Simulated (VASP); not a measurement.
Crystal: Ti.

```xyz
1
Lattice="0.0000 2.0300 2.0300 2.0300 0.0000 2.0300 2.0300 2.0300 0.0000" Properties=species:S:1:pos:R:3 pbc="T T T"
Ti    0.0000    0.0000    0.0000
```

This isn't the form of Ti at room conditions, which is hcp.

| Quantity | Value |
| --- | --- |
| Program | VASP 6.6.1 |
| Task | relaxation of cell and atoms |
| Functional | PBE |
| Potentials or basis | VASP PAW PBE potentials, release 64 (Ti_sv) |
| Cutoff | 600 eV |
| k mesh | 14 × 14 × 14 |
| Occupations | gaussian, width 0.1 eV |
| Spin | no spin polarisation |

At the start: pressure 4.1 GPa; volume 16.73 Å³/atom.

Problem. Where does the relaxation end?

Solution. Over 3 steps the energy falls by 7.7 meV/atom and the volume is 17.35 Å³/atom (+3.7 %); space group Fm-3m (No. 225, to 0.1 Å) before and after.

The path:
| step | energy change (eV) | largest force (eV/Å) | pressure (GPa) | volume (Å³) |
| --- | --- | --- | --- | --- |
| 1 | 0.0000 | 0.0000 | 4.09 | 16.73 |
| 2 | -0.0042 | 0.0000 | -2.52 | 17.79 |
| 3 | -0.0077 | 0.0000 | -0.01 | 17.35 |

Final structure:
```
Ti
1.0
     0.00000    2.05473    2.05473
     2.05473    0.00000    2.05473
     2.05473    2.05473    0.00000
Ti
1
Direct
  0.00000 0.00000 0.00000
```

The PBE cell relaxation behind this took 87 s of wall time on one MPI rank of Intel Xeon 8259CL. Launch command: `mpirun -np 1 vasp_std > vasp.out`. The host was shared, so the time is rough.
